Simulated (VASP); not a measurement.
Input of a VASP 6.6.1 run:

INCAR

```
SYSTEM = Li2Se
ALGO = Normal
EDIFF = 1E-6
ENCUT = 650
GGA = PE
GGA_COMPAT = .False.
ISIF = 2
ISMEAR = -1
LASPH = .True.
LCHARG = .False.
LREAL = .False.
LWAVE = .False.
NBANDS = 66
NELM = 120
PREC = Accurate
SIGMA = 0.02
```

The input KPOINTS:

```
k-points
0
Gamma
  2 2 2
  0 0 0
```

The input POSCAR:

```
Li2Se
1.0
    0.0000000000      5.9869177322      5.9869177322
    5.9869177322      0.0000000000      5.9869177322
    5.9869177322      5.9869177322      0.0000000000
Li Se
16 8
Direct
    0.1430084792      0.1220486121      0.1152193885
    0.3829974125      0.3775655690      0.3600037776
    0.1102849629      0.1060814644      0.6331444943
    0.3992351502      0.3508394626      0.8627369259
    0.1282635797      0.6154309554      0.1092898766
    0.3872500181      0.8801356951      0.3725937285
    0.1188544810      0.6290328627      0.6140655617
    0.3648016555      0.8599621258      0.8977730679
    0.6243422187      0.1144035263      0.1505383138
    0.8707909868      0.3670341064      0.3844779740
    0.6343799380      0.1285376774      0.6109480143
    0.8813812442      0.3736856092      0.8722810691
    0.6310469208      0.6140164546      0.1315075695
    0.9109761891      0.8550811501      0.3623336075
    0.6459332119      0.6244410174      0.6158639829
    0.8860859189      0.8558316197      0.8806470601
   -0.0077847236      0.0016339794     -0.0010527120
   -0.0042263818      0.0047553685      0.5016519575
   -0.0002999039      0.5029079461     -0.0015681692
    0.0048732088      0.4980739060      0.4979623294
    0.5048618730      0.0013782551      0.0004280166
    0.4879199332      0.0007002769      0.5090832439
    0.4991692109      0.5007730412     -0.0050867577
    0.5049735332      0.5008388513      0.5009175229
```

Potentials or basis: VASP PAW PBE potentials, release 64 (Li_sv, Se).

Launch:

```console
$ cat potpaw_PBE.64/Li_sv/POTCAR potpaw_PBE.64/Se/POTCAR > POTCAR
$ mpirun -np 1 vasp_std > vasp.out
```

(1) Predict the band gap on the k mesh.

(2) What does it give for the largest force?

Results:

(1) 2.82 eV.

(2) 0.597 eV/Å.

Caveat: the k points lie up to 0.45 Å⁻¹ apart; the atoms stand as in a frame of molecular dynamics.

Cost: the PBE single point behind this (24 atoms in its input) took 6.5 min (wall time) on one MPI rank of AMD EPYC 9R45 (Zen 5). The host was shared with other jobs, which can slow a run.
